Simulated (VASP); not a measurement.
Wanted: the native input for a VASP 6.6.1 run.

```
Task                   : single point
Functional             : PBE
Potentials or basis    : VASP PAW PBE potentials, release 64 (Si, H, C)
Cutoff                 : 600 eV
k mesh                 : 6 × 6 × 2
Occupations            : gaussian, width 0.1 eV
Spin                   : no spin polarisation
Dipole correction      : no
Further INCAR settings : ALGO = Normal; EDIFF = 1e-06; NBANDS = 18
```

The structure of SiHC lies in POSCAR:

```
SiHC
1.0
    3.1848395403      0.0000000032      0.0000000000
   -1.5924197730      2.7581519473      0.0000000000
    0.0000000000      0.0000000000      6.6901409753
Si H C
2 2 2
Direct
    0.0000000000      0.0000000000      0.0484493123
    0.0000000000      0.0000000000      0.5484493123
    0.6666666667      0.3333333333      0.8137501135
    0.3333333333      0.6666666667      0.3137501135
    0.6666666667      0.3333333333     -0.0175594358
    0.3333333333      0.6666666667      0.4824405642
```

The cell was built from a structure type or drawn by symmetry, and may not be a known phase.

One way to write it, as run:

INCAR

```
ALGO = Normal
EDIFF = 1E-6
ENCUT = 600
GGA = PE
GGA_COMPAT = False
ISIF = 2
ISMEAR = 0
LASPH = True
LCHARG = False
LREAL = False
LWAVE = False
NBANDS = 18
NELM = 120
PREC = Accurate
SIGMA = 0.1
```

KPOINTS

```
k-points
0
Gamma
  6 6 2
```

Potentials or basis: VASP PAW PBE potentials, release 64 (Si, H, C).

The run is started by

```console
$ cat potpaw_PBE.64/Si/POTCAR potpaw_PBE.64/H/POTCAR potpaw_PBE.64/C/POTCAR > POTCAR
$ mpirun -np 1 vasp_std > vasp.out
```

It gave:

```json
{"Pressure": "-0.1 GPa", "Largest force": "0.036 eV/Å", "Band gap on the k mesh": "zero (bands 9 and 10 overlap by 1.71 eV)"}
```

Caveat: the k points lie up to 0.47 Å⁻¹ apart, too coarse for converged energies and pressures of a metal.

It took 48 s on 1 thread of AMD EPYC 7R13, with other jobs on the host, peak memory 0.16 GiB.
